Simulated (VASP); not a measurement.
Input of a VASP 6.6.1 run:

The input POSCAR:

```
MgS
1.0
    3.5577909327      0.0000000000      0.0000000000
    0.0000000000      3.5577909327      0.0000000000
    0.0000000000      0.0000000000     31.3600000000
Mg S
2 2
Direct
    0.0000000000      0.0000000000      0.2514935758
    0.5000000000      0.5000000000      0.3224860160
    0.5000000000      0.5000000000      0.2411567710
    0.0000000000      0.0000000000      0.3328228208
```

Contents of INCAR.step1:

```
SYSTEM = MgS
ALGO     = Normal         ! electronic algorithm
DIPOL    = 0.5 0.5 0.287
EDIFF    = 1E-7           ! SCF threshold, eV
ENCUT    = 520            ! plane-wave cutoff, eV
GGA      = PE             ! functional
IDIPOL   = 3            
ISIF     = 2              ! what is computed and relaxed
ISMEAR   = 0              ! smearing method
IVDW     = 12             ! dispersion correction
LASPH    = .True.         ! aspherical terms in the spheres
LCHARG   = .True.         ! write CHGCAR
LDIPOL   = .True.       
LREAL    = .False.        ! projectors in reciprocal space
LWAVE    = .False.        ! write WAVECAR
NBANDS   = 16             ! bands
NELM     = 100            ! most SCF steps
PREC     = Accurate       ! precision mode
SIGMA    = 0.02           ! smearing width, eV
```

Contents of KPOINTS.step1:

```
k-points
0
Gamma
  6 6 1
  0 0 0
```

The input INCAR.step2:

```
SYSTEM = MgS
ALGO     = Normal         ! electronic algorithm
DIPOL    = 0.5 0.5 0.287
EDIFF    = 1E-7           ! SCF threshold, eV
ENCUT    = 520            ! plane-wave cutoff, eV
GGA      = PE             ! functional
ICHARG   = 11             ! starting density
IDIPOL   = 3            
ISIF     = 2              ! what is computed and relaxed
ISMEAR   = -5             ! smearing method
IVDW     = 12             ! dispersion correction
LASPH    = .True.         ! aspherical terms in the spheres
LCHARG   = .False.        ! write CHGCAR
LDIPOL   = .True.       
LORBIT   = 10             ! projections on sites
LREAL    = .False.        ! projectors in reciprocal space
LWAVE    = .False.        ! write WAVECAR
NBANDS   = 16             ! bands
NEDOS    = 1001           ! points of the DOS
NELM     = 100            ! most SCF steps
PREC     = Accurate       ! precision mode
SIGMA    = 0.02           ! smearing width, eV
```

KPOINTS.step2

```
k-points
0
Gamma
  9 9 1
  0 0 0
```

Potentials or basis: VASP PAW PBE potentials, release 64 (Mg, S).

The run is started by

```sh
$ cat potpaw_PBE.64/Mg/POTCAR potpaw_PBE.64/S/POTCAR > POTCAR
$ cp INCAR.step1 INCAR
$ cp KPOINTS.step1 KPOINTS
$ mpirun -np 1 vasp_std > vasp.out
$ cp INCAR.step2 INCAR
$ cp KPOINTS.step2 KPOINTS
$ mpirun -np 1 vasp_std > vasp.out
```

Predict the dispersion energy per atom.

-0.233 eV.

The VASP run behind this (4 atoms in its input) took 5.3 min of wall time on one MPI rank of Intel Xeon 8259CL. The host was shared with other jobs.
